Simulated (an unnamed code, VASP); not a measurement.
**LiNbO3 in VASP and in the unnamed code**

```xyz
10
Lattice="2.6116 1.5078 4.5983 -2.6116 1.5078 4.5983 0.0000 -3.0156 4.5983" Properties=species:S:1:pos:R:3 pbc="T T T"
Li   -0.0009   -0.0005    3.4487
Li   -0.0009   -0.0005   10.3461
Nb   -0.0071    0.0047    0.0000
Nb    0.0005   -0.0085    6.8974
O    -0.5735   -1.5299    5.7175
O     1.5799    0.1907    5.8084
O    -0.9869    1.3504    5.7175
O     0.6761    1.4857    8.0167
O    -1.6565   -0.2349    8.1075
O     0.9999   -1.2395    8.0167
```

Change from the starting cell: mode 26 (493.0 1/cm) frozen in, largest displacement +0.075 Å.

Alike in both runs: task single point; functional PBE; k mesh 6 × 6 × 6; occupations gaussian, width 0.05 eV; no spin polarisation.

|  | VASP | unnamed code |
| --- | --- | --- |
| version | VASP 6.6.1 | unnamed code |
| potentials or method | VASP PAW PBE potentials, release 64 (Li_sv, Nb_sv, O), cutoff 520 eV | scalar-relativistic, plane waves, PAW |
| valence electrons in the cell | 68 | 68 |

The unnamed code gave:

- gap on the k mesh at the Fermi level (eV): 2.52
- least direct gap on the mesh (eV): 2.66
- rms of the force components (eV/Å): 0.479

Q: What did VASP give for the same quantities?

A: gap on the k mesh at the Fermi level (eV): 2.51; least direct gap on the mesh (eV): 2.65; rms of the force components (eV/Å): 0.479.

Atom by atom the forces differ by 0.009 eV/Å (rms over components). The functional is the same, so the differences come from potentials, cutoffs and numerics.

Noted on VASP's run: the cutoff is short for stress, so the pressure is rough.

Run times:

|  | VASP | unnamed code |
| --- | --- | --- |
| wall time | not given | 13 s |
| run on | 1 core | 2 threads |
| processor | Intel Xeon Platinum 8488C (Sapphire Rapids) | AMD EPYC 7R43 (Zen 3) |
| launch command | `mpirun -np 1 vasp_std > vasp.out` | `dft run input.yaml --threads 2 --pin off --max-ram 5120MiB --backend cpu --events-out ev --progress --plain --runs-dir out` |

Each time is that of a single run on a host shared with other jobs, which can slow it. A time includes anything else that the run computed. The unnamed code was a development build. These times show the scale of the cost.
